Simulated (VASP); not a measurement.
# BN (P6_3/mmc) in VASP: further runs

BN is run at these levels: PBE+D3(BJ); tasks: single point, relaxation of shape and atoms at fixed volume.

Program: VASP 6.6.1. These are calculated values, not measurements. Logs are shortened: lines on timing, memory, paths and dates and some standing lists are left out, and cuts for length are marked.

### 1 The cell of the first run

The structure is hexagonal, space group P6_3/mmc (No. 194). The conventional cell has a = 2.510 Å, b = 2.510 Å, c = 6.995 Å, α = 90.00°, β = 90.00°, γ = 120.00°. B (site symmetry -6m2) has 3 N at 1.45 Å within 1.9 Å. Within 1.9 Å of N (site symmetry -6m2) lie 3 B at 1.45 Å.

### 2 Single point, PBE+D3(BJ) (9.54 Å³/atom)

Input file INCAR:

```
PREC = Accurate ; ENCUT = 600
EDIFF = 1E-6 ; ISMEAR = 0
SIGMA = 0.02 ; LREAL = F
LASPH = T ; NELM = 120
ALGO = Normal ; ISIF = 2
LWAVE = F ; LCHARG = F
GGA = PE ; IVDW = 12
NBANDS = 16 ; GGA_COMPAT = F
```

Input file KPOINTS:

```
Automatic mesh
0
Gamma
  12 12 4
```

Input file POSCAR:

```
BN
1.0
    2.5095854299      0.0000000000      0.0000000000
   -1.2547927150      2.1733647353      0.0000000000
    0.0000000000      0.0000000000      6.9954158265
B N
2 2
Direct
    0.3333333333      0.6666666667      0.2500000000
    0.6666666667      0.3333333333      0.7500000000
    0.3333333333      0.6666666667      0.7500000000
    0.6666666667      0.3333333333      0.2500000000
```

Potentials or basis: VASP PAW PBE potentials, release 64 (B, N).

Command:

```sh
> cat potpaw_PBE.64/B/POTCAR potpaw_PBE.64/N/POTCAR > POTCAR
> mpirun -np 1 vasp_std > vasp.out
```

OUTCAR:

```text
PREC = Accurate
   ENCUT = 600
   EDIFF = 1E-6
   ISMEAR = 0
   LREAL = F
   LASPH = T
   NELM = 120
   ISIF = 2
   GGA = PE
   IVDW = 12
 IVDW          = 12

 ion  position               nearest neighbor table
   1  0.333  0.667  0.250-   4 1.45   4 1.45   4 1.45
   2  0.667  0.333  0.750-   3 1.45   3 1.45   3 1.45
   3  0.333  0.667  0.750-   2 1.45   2 1.45   2 1.45
   4  0.667  0.333  0.250-   1 1.45   1 1.45   1 1.45

  LATTYP: Found a hexagonal cell.
 ALAT       =     2.5095854299
 C/A-ratio  =     2.7874786581

  Lattice vectors:

 A1 = (   2.5095854299,   0.0000000000,   0.0000000000)
 A2 = (  -1.2547927150,   2.1733647353,   0.0000000000)
 A3 = (   0.0000000000,   0.0000000000,   6.9954158265)

Analysis of symmetry for initial positions (statically):
=====================================================================
 Subroutine PRICEL returns:
 Original cell was already a primitive cell.

 Routine SETGRP: Setting up the symmetry group for a
 hexagonal supercell.

 Subroutine GETGRP returns: Found 24 space group operations
 (whereof 12 operations were pure point group operations)
 out of a pool of 24 trial point group operations.

The static configuration has the point symmetry D_3d.
 The point group associated with its full space group is D_6h.

Analysis of symmetry for dynamics (positions and initial velocities):
=====================================================================
 Subroutine PRICEL returns:
 Original cell was already a primitive cell.

 Routine SETGRP: Setting up the symmetry group for a
 hexagonal supercell.

 Subroutine GETGRP returns: Found 24 space group operations
 (whereof 12 operations were pure point group operations)
 out of a pool of 24 trial point group operations.

The dynamic configuration has the point symmetry D_3d.
 The point group associated with its full space group is D_6h.

 Subroutine INISYM returns: Found 24 space group operations
 (whereof 12 operations are pure point group operations),
 and found     1 'primitive' translations

----------------------------------------------------------------------------------------

                                     Primitive cell

  volume of cell :      38.1547

  direct lattice vectors                    reciprocal lattice vectors
     2.509585430  0.000000000  0.000000000     0.398472189  0.230058026  0.000000000
    -1.254792715  2.173364735  0.000000000     0.000000000  0.460116051  0.000000000
     0.000000000  0.000000000  6.995415827     0.000000000  0.000000000  0.142950759

  length of vectors
     2.509585430  2.509585430  6.995415827     0.460116051  0.460116051  0.142950759

  position of ions in fractional coordinates (direct lattice)
     0.333333333  0.666666667  0.250000000
     0.666666667  0.333333333  0.750000000
     0.333333333  0.666666667  0.750000000
     0.666666667  0.333333333  0.250000000

  ion indices of the primitive-cell ions
   primitive index   ion index
                 1           1
                 2           2
                 3           3
                 4           4

----------------------------------------------------------------------------------------

 KPOINTS: Automatic mesh

Automatic generation of k-mesh.
 Grid dimensions read from file:
 generate k-points for:   12   12    4

 Generating k-lattice:

  Cartesian coordinates                     Fractional coordinates (reciprocal lattice)
     0.033206016  0.019171502  0.000000000     0.083333333  0.000000000  0.000000000
     0.000000000  0.038343004  0.000000000     0.000000000  0.083333333  0.000000000
     0.000000000  0.000000000  0.035737690     0.000000000  0.000000000  0.250000000

  Length of vectors
     0.038343004  0.038343004  0.035737690

  Shift w.r.t. Gamma in fractional coordinates (k-lattice)
     0.000000000  0.000000000  0.000000000

 Subroutine IBZKPT returns following result:
 ===========================================

 Found     57 irreducible k-points:

 Following reciprocal coordinates:
            Coordinates               Weight
  0.000000  0.000000  0.000000      1.000000
  0.083333 -0.000000  0.000000      6.000000
  0.166667 -0.000000  0.000000      6.000000
  0.250000  0.000000  0.000000      6.000000
  0.333333 -0.000000  0.000000      6.000000
  0.416667  0.000000  0.000000      6.000000
[... 16 lines left out ...]
  0.250000  0.000000  0.250000     12.000000
  0.333333 -0.000000  0.250000     12.000000
 [... further k-points ...]
   k-points           NKPTS =     57   k-points in BZ     NKDIM =     57   number of bands    NBANDS=     16
   number of dos      NEDOS =    301   number of ions     NIONS =      4
   total plane-waves  NPLWV =  22400
   dimension x,y,z NGX =    20 NGY =   20 NGZ =   56
   dimension x,y,z NGXF=    40 NGYF=   40 NGZF=  112
   ions per type =               2   2
   NGX,Y,Z   is equivalent  to a cutoff of  13.25, 13.25, 13.31 a.u.
   NGXF,Y,Z  is equivalent  to a cutoff of  26.50, 26.50, 26.62 a.u.
 SYSTEM =  unknown system
   PREC   = accura    normal or accurate (medium, high low for compatibility)
   ISTART =      0    job   : 0-new  1-cont  2-samecut
   ICHARG =      2    charge: 1-file 2-atom 10-const
   ISPIN  =      1    spin polarized calculation?
   LNONCOLLINEAR =      F non collinear calculations
   LSORBIT =      F    spin-orbit coupling
   LASPH  =      T    aspherical Exc in radial PAW
   ENCUT  =  600.0 eV  44.10 Ry    6.64 a.u.   5.01  5.01 13.97*2*pi/ulx,y,z
   NELM   =    120;   NELMIN=  2; NELMDL= -5     # of ELM steps
   EDIFF  = 0.1E-05   stopping-criterion for ELM
   LREAL  =      F    real-space projection
   EDIFFG = 0.1E-04   stopping-criterion for IOM
   NSW    =      0    number of steps for IOM
   IBRION =     -1    ionic relax: 0-MD 1-quasi-New 2-CG
   NFREE  =      0    steps in history (QN), initial steepest desc. (CG)
   ISIF   =      2    stress and relaxation
   ISYM   =      2    0-nonsym 1-usesym 2-fastsym
   POTIM  = 0.5000    time-step for ionic-motion
   TEBEG  =    0.0;   TEEND  =   0.0 temperature during run
   PSTRESS=    0.0 pullay stress
   NELECT =      16.0000    total number of electrons
   NUPDOWN=      -1.0000    fix difference up-down
   EMIN   =  10.00;   EMAX   =-10.00  energy-range for DOS
   EFERMI =   0.00;   METHOD = LEGACY
   ISMEAR =     0;   SIGMA  =   0.02  broadening in eV -4-tet -1-fermi 0-gaus
   EFERMI_NEDOS =   21; number of points for ismear=-14 and -15
   IALGO  =     38    algorithm
   IMIX   =      4    mixing-type and parameters
     AMIX     =   0.40;   BMIX     =  1.00
     AMIX_MAG =   1.60;   BMIX_MAG =  1.00
  volume/ion in A,a.u.               =       9.54        64.37
  Fermi-wavevector in a.u.,A,eV,Ry     =   1.225365  2.315604 20.429409  1.501519
  Thomas-Fermi vector in A             =   2.360406
   LORBIT       =      0    0 simple, 1 ext, 2 COOP (PROOUT), +10 PAW based schemes
   GGA     = PE    functional components
   LHFCALC =     F    Hartree Fock is set to
   AEXX    =    0.0000 exact exchange contribution
   IVDW    =    12    specifies the selected vdW correction
   LEPSILON=     F    determine dielectric tensor
   LRPA    =     F    only Hartree local field effects (RPA)
 non-spin polarized calculation
 Gauss-broadening in eV      SIGMA  =   0.02
  energy-cutoff  :      600.00
  volume of cell :       38.15
 maximum number of plane-waves:      1296
 NGX is ok and might be reduce to    20

 number of electron      16.0000000 magnetization

 Free energy of the ion-electron system (eV)
  ---------------------------------------------------
  ext. energy  EPLUGINS =         0.00000000
  ---------------------------------------------------
  free energy    TOTEN  =       -35.18854288 eV

  energy without entropy =      -35.18854288  energy(sigma->0) =      -35.18854288

 E-fermi :   1.9914     XC(G=0):  -9.7125

 val. band max:        1.8393875410   @ k =   0.3333   0.3333   0.5000
 cond. band min:       6.1819191042   @ k =   0.5000   0.0000   0.0000
 fundamental gap:      4.3425315632
 Fermi energy:         1.9913862598

 k-point     1 :       0.0000    0.0000    0.0000
  band No.  band energies     occupation
      1     -15.8757      2.00000
      2     -15.6798      2.00000
      3      -4.1329      2.00000
      4      -2.4904      2.00000
      5       0.5000      2.00000
      6       0.5000      2.00000
[... 8 lines left out ...]
     15      13.6431      0.00000
     16      14.7191      0.00000

 k-point     2 :       0.0833   -0.0000    0.0000
  band No.  band energies     occupation
      1     -15.7411      2.00000
      2     -15.5485      2.00000
      3      -3.9481      2.00000
      4      -2.3212      2.00000
      5      -0.0561      2.00000
      6      -0.0400      2.00000
[... 8 lines left out ...]
     15      14.1679      0.00000
     16      14.2401      0.00000

 k-point     3 :       0.1667   -0.0000    0.0000
  band No.  band energies     occupation
      1     -15.3446      2.00000
      2     -15.1617      2.00000
      3      -3.4009      2.00000
      4      -1.8239      2.00000
      5      -1.4648      2.00000
      6      -1.4455      2.00000
[... 8 lines left out ...]
     15      15.5377      0.00000
     16      15.6142      0.00000

 k-point     4 :       0.2500    0.0000    0.0000
  band No.  band energies     occupation
      1     -14.7131      2.00000
      2     -14.5473      2.00000
      3      -3.2523      2.00000
      4      -3.2188      2.00000
      5      -2.5170      2.00000
      6      -1.1136      2.00000
[... 8 lines left out ...]
     15      16.6048      0.00000
     16      17.7940      0.00000

 k-point     5 :       0.3333   -0.0000    0.0000
  band No.  band energies     occupation
      1     -13.9141      2.00000
      2     -13.7756      2.00000
      3      -5.0315      2.00000
      4      -4.9832      2.00000
      5      -1.7378      2.00000
      6      -1.7003      2.00000
[... 8 lines left out ...]
     15      17.3660      0.00000
     16      20.3054      0.00000

 k-point     6 :       0.4167    0.0000    0.0000
  band No.  band energies     occupation
      1     -13.1206      2.00000
      2     -13.0269      2.00000
      3      -6.4499      2.00000
      4      -6.3982      2.00000
      5      -2.1472      2.00000
      6      -2.1080      2.00000
[... 8 lines left out ...]
     15      16.6463      0.00000
     16      19.9509      0.00000
[... 267 lines left out ...]
 k-point    21 :       0.0833   -0.0000    0.2500
  band No.  band energies     occupation
      1     -15.7139      2.00000
      2     -15.5777      2.00000
      3      -3.7463      2.00000
      4      -2.6082      2.00000
      5      -0.0525      2.00000
      6      -0.0403      2.00000
[... 8 lines left out ...]
     15      14.2192      0.00000
     16      14.2504      0.00000

 k-point    22 :       0.1667   -0.0000    0.2500
  band No.  band energies     occupation
      1     -15.3188      2.00000
      2     -15.1895      2.00000
      3      -3.2064      2.00000
      4      -2.1096      2.00000
      5      -1.4573      2.00000
      6      -1.4366      2.00000
[... 8 lines left out ...]
     15      15.5486      0.00000
     16      15.6026      0.00000

 k-point    23 :       0.2500    0.0000    0.2500
  band No.  band energies     occupation
      1     -14.6896      2.00000
      2     -14.5724      2.00000
      3      -3.2544      2.00000
      4      -3.2278      2.00000
      5      -2.3210      2.00000
      6      -1.2835      2.00000
[... 8 lines left out ...]
     15      17.8048      0.00000
     16      17.8610      0.00000

 k-point    24 :       0.3333   -0.0000    0.2500
  band No.  band energies     occupation
      1     -13.8944      2.00000
      2     -13.7965      2.00000
      3      -5.0263      2.00000
      4      -4.9920      2.00000
      5      -1.7324      2.00000
      6      -1.7058      2.00000
[... 8 lines left out ...]
     15      18.2980      0.00000
     16      20.3231      0.00000

 [... further k-points ...]

------------------------ aborting loop because EDIFF is reached ----------------------------------------

 Edisp (eV)   -0.52729

 E8    (eV) :    -0.1534

  FORCE on cell =-STRESS in cart. coord.  units (eV):
  Direction    XX          YY          ZZ          XY          YZ          ZX
  --------------------------------------------------------------------------------------
  -------------------------------------------------------------------------------------
  Total      -0.28158    -0.28158    -0.33163     0.00000     0.00000     0.00000
  in kB     -11.82417   -11.82417   -13.92569     0.00000     0.00000     0.00000
  external pressure =      -12.52 kB  Pullay stress =        0.00 kB

 VOLUME and BASIS-vectors are now :
 -----------------------------------------------------------------------------
  energy-cutoff  :      600.00
  volume of cell :       38.15
      direct lattice vectors                 reciprocal lattice vectors
     2.509585430  0.000000000  0.000000000     0.398472189  0.230058026  0.000000000
    -1.254792715  2.173364735  0.000000000     0.000000000  0.460116051  0.000000000
     0.000000000  0.000000000  6.995415827     0.000000000  0.000000000  0.142950759

 POSITION                                       TOTAL-FORCE (eV/Angst)
 -----------------------------------------------------------------------------------
     -0.00000      1.44891      1.74885         0.000000      0.000000      0.000000
      1.25479      0.72445      5.24656        -0.000000      0.000000      0.000000
     -0.00000      1.44891      5.24656         0.000000     -0.000000      0.000000
      1.25479      0.72445      1.74885        -0.000000      0.000000      0.000000
 -----------------------------------------------------------------------------------
    total drift:                               -0.000000      0.000000     -0.000000

  FREE ENERGIE OF THE ION-ELECTRON SYSTEM (eV)
  ---------------------------------------------------
  free  energy   TOTEN  =       -35.7158337959 eV

  energy  without entropy=      -35.7158337959  energy(sigma->0) =      -35.71583380
```

Run time: 62 s. Hardware: 1 thread of Intel Xeon 8481C, shared host; peak memory 0.18 GiB.

What came out:

* Free energy: -35.7158 eV
* Pressure: -1.3 GPa
* Band gap on the k mesh: 4.34 eV (least direct gap 4.64 eV)
* Dispersion energy per atom: -0.132 eV

Levels at points of the mesh, in eV from the valence-band top:
```tsv
k point	band 5	band 6	band 7	band 8	band 9	band 10	band 11	band 12
(0.00, 0.00, 0.00)	-1.34	-1.34	-1.32	-1.32	4.97	9.69	11.51	11.51
(0.50, 0.00, 0.00)	-4.13	-4.09	-1.29	-0.54	4.34	5.43	9.44	9.91
(0.00, 0.00, 0.50)	-1.33	-1.33	-1.33	-1.33	7.05	7.05	11.55	11.55
(0.50, 0.00, 0.50)	-4.11	-4.11	-0.91	-0.91	4.74	4.74	9.81	9.81
```

### 3 Relaxation of shape and atoms at fixed volume, PBE+D3(BJ) (8.19 Å³/atom)

This run uses another cell than the first one, of 8.19 Å³/atom.

Input file INCAR:

```
SYSTEM = BN
PREC = Accurate
ENCUT = 600
EDIFF = 1E-7
ISMEAR = 0
SIGMA = 0.02
LREAL = .FALSE.
LASPH = .TRUE.
NELM = 120
ALGO = Normal
ISIF = 4
LWAVE = .FALSE.
LCHARG = .FALSE.
GGA = PE
IVDW = 12
IBRION = 2
NSW = 50
EDIFFG = -0.01
GGA_COMPAT = .FALSE.
NELMIN = 4
```

Input file KPOINTS:

```
Automatic mesh
0
G
  12 12 4
  0 0 0
```

Input file POSCAR:

```
BN
1.0
    2.4742963799      0.0000000000      0.0000000000
   -1.2371481899      2.1428035215      0.0000000000
    0.0000000000      0.0000000000      6.1780240044
B N
2 2
Direct
    0.3333333333      0.6666666667      0.2500000000
    0.6666666667      0.3333333333      0.7500000000
    0.3333333333      0.6666666667      0.7500000000
    0.6666666667      0.3333333333      0.2500000000
```

Potentials or basis: VASP PAW PBE potentials, release 64 (B, N).

Command:

```sh
> cat potpaw_PBE.64/B/POTCAR potpaw_PBE.64/N/POTCAR > POTCAR
> mpirun -np 1 vasp_std > vasp.out
```

Wall time 52 s (1 thread of Intel Xeon (Emerald Rapids), shared host); peak memory 0.18 GiB.

It converged, with:

```
Free energy                : -35.6873 eV
Energy gained by relaxing  : 6.3 meV/atom
Ionic steps                : 3
Pressure after relaxing    : 3.9 GPa
Band gap on the k mesh     : 4.11 eV (least direct gap 4.41 eV)
Dispersion energy per atom : -0.158 eV
```

Step by step:
| step | energy change (eV) | largest force (eV/Å) | pressure (GPa) | volume (Å³) |
| --- | --- | --- | --- | --- |
| 1 | 0.0000 | 0.0000 | 11.33 | 32.76 |
| 2 | -0.0248 | 0.0000 | 3.03 | 32.76 |
| 3 | -0.0251 | 0.0000 | 3.87 | 32.76 |

Final structure:
```cif
data_structure
_symmetry_space_group_name_H-M 'P 1'
_symmetry_Int_Tables_number 1
_cell_length_a 2.4981
_cell_length_b 2.4981
_cell_length_c 6.0607
_cell_angle_alpha 90.000
_cell_angle_beta 90.000
_cell_angle_gamma 120.000
_cell_volume 32.76
loop_
_atom_site_label
_atom_site_type_symbol
_atom_site_fract_x
_atom_site_fract_y
_atom_site_fract_z
_atom_site_occupancy
B1 B 0.33333 0.66667 0.25000 1
B2 B 0.66667 0.33333 0.75000 1
N1 N 0.33333 0.66667 0.75000 1
N2 N 0.66667 0.33333 0.25000 1
```

Levels at points of the mesh, in eV from the valence-band top:
```csv
k point,band 5,band 6,band 7,band 8,band 9,band 10,band 11,band 12
"(0.00, 0.00, 0.00)",-1.42,-1.42,-1.33,-1.33,5.88,11.31,11.46,11.46
"(0.50, 0.00, 0.00)",-4.27,-4.12,-1.88,-0.30,4.11,6.07,9.65,9.83
"(0.00, 0.00, 0.50)",-1.38,-1.38,-1.38,-1.38,8.75,8.75,11.58,11.58
"(0.50, 0.00, 0.50)",-4.20,-4.20,-1.02,-1.02,4.65,4.65,9.98,9.98
```

A k mesh can miss the band edges.

### 4 Single point, PBE+D3(BJ) (8.46 Å³/atom)

This run uses another cell than the first one, of 8.46 Å³/atom.

Input file INCAR:

```
PREC = Accurate ; ENCUT = 600
EDIFF = 1E-6 ; ISMEAR = 0
SIGMA = 0.02 ; LREAL = F
LASPH = T ; NELM = 120
ALGO = Normal ; ISIF = 2
LWAVE = F ; LCHARG = F
GGA = PE ; IVDW = 12
NBANDS = 16 ; GGA_COMPAT = F
```

Input file KPOINTS:

```
regular mesh
0
Gamma
  12 12 4
```

Input file POSCAR:

```
BN
1.0
    2.5011930130      0.0000000000      0.0000000000
   -1.2505965065      2.1660966891      0.0000000000
    0.0000000000      0.0000000000      6.2451817007
B N
2 2
Direct
    0.3333333333      0.6666666667      0.2500000000
    0.6666666667      0.3333333333      0.7500000000
    0.3333333333      0.6666666667      0.7500000000
    0.6666666667      0.3333333333      0.2500000000
```

Command:

```sh
> cat potpaw_PBE.64/B/POTCAR potpaw_PBE.64/N/POTCAR > POTCAR
> mpirun -np 1 vasp_std > vasp.out
```

It took 32 s on 1 thread of Intel Xeon 8481C, shared host; peak memory 0.18 GiB.

It converged, with:

```
Free energy                : -35.7096 eV
Pressure                   : 2.2 GPa
Band gap on the k mesh     : 4.15 eV (least direct gap 4.49 eV)
Dispersion energy per atom : -0.152 eV
```

Stress tensor (GPa, compression positive):
```
2.31 0.00 0.00
0.00 2.31 0.00
0.00 0.00 2.08
```

Levels at points of the mesh, in eV from the valence-band top:
| k point | band 6 | band 7 | band 8 | band 9 | band 10 | band 11 |
| --- | --- | --- | --- | --- | --- | --- |
| (0.00, 0.00, 0.00) | -1.39 | -1.33 | -1.33 | 5.64 | 10.98 | 11.48 |
| (0.50, 0.00, 0.00) | -4.11 | -1.73 | -0.35 | 4.15 | 5.90 | 9.58 |
| (0.00, 0.00, 0.50) | -1.36 | -1.36 | -1.36 | 8.35 | 8.35 | 11.58 |
| (0.50, 0.00, 0.50) | -4.17 | -0.99 | -0.99 | 4.67 | 4.67 | 9.94 |

(Continued in part 2 of 2.)
